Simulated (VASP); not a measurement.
Here is a VASP 6.6.1 calculation.

File INCAR:

```
PREC = Accurate
ENCUT = 520
EDIFF = 1E-7
ISMEAR = -1
SIGMA = 0.03
LREAL = False
LASPH = True
NELM = 150
ALGO = Normal
ISIF = 2
LWAVE = False
LCHARG = True
ISPIN = 2
MAGMOM = 3
LORBIT = 11
LMAXMIX = 4
GGA = PE
LELF = True
LVHAR = True
NBANDS = 14
```

KPOINTS

```
regular mesh
0
Gamma
  18 18 18
```

Contents of POSCAR:

```
Fe
1.0
    2.3858026636      0.0000000000      0.0000000000
    0.0000000000      2.3858026636      0.0000000000
    0.0000000000      0.0000000000      2.3323239119
Fe
1
Direct
    0.0000000000      0.0000000000      0.0000000000
```

Potentials or basis: VASP PAW PBE potentials, release 64 (Fe).

The run is started by

```console
$ cat potpaw_PBE.64/Fe/POTCAR > POTCAR
$ mpirun -np 1 vasp_std > vasp.out
```

Problem. What does it give for the net moment?

Solution. 2.37 μB per cell.

Problem. Predict the site moments.

Solution. Fe +2.36 μB.

Problem. Estimate the pressure.

Solution. -0.2 GPa.

Stress tensor (GPa, compression positive):
```
-3.13  0.00  0.00
 0.00 -3.13  0.00
 0.00  0.00  5.59
```

Caveat: the stress differs along the axes, from -3 to 6 GPa.

The PBE single point behind this took 2.2 min of wall time on one MPI rank of AMD EPYC 7R13 (Zen 3). The host was shared with other jobs, which can slow a run.
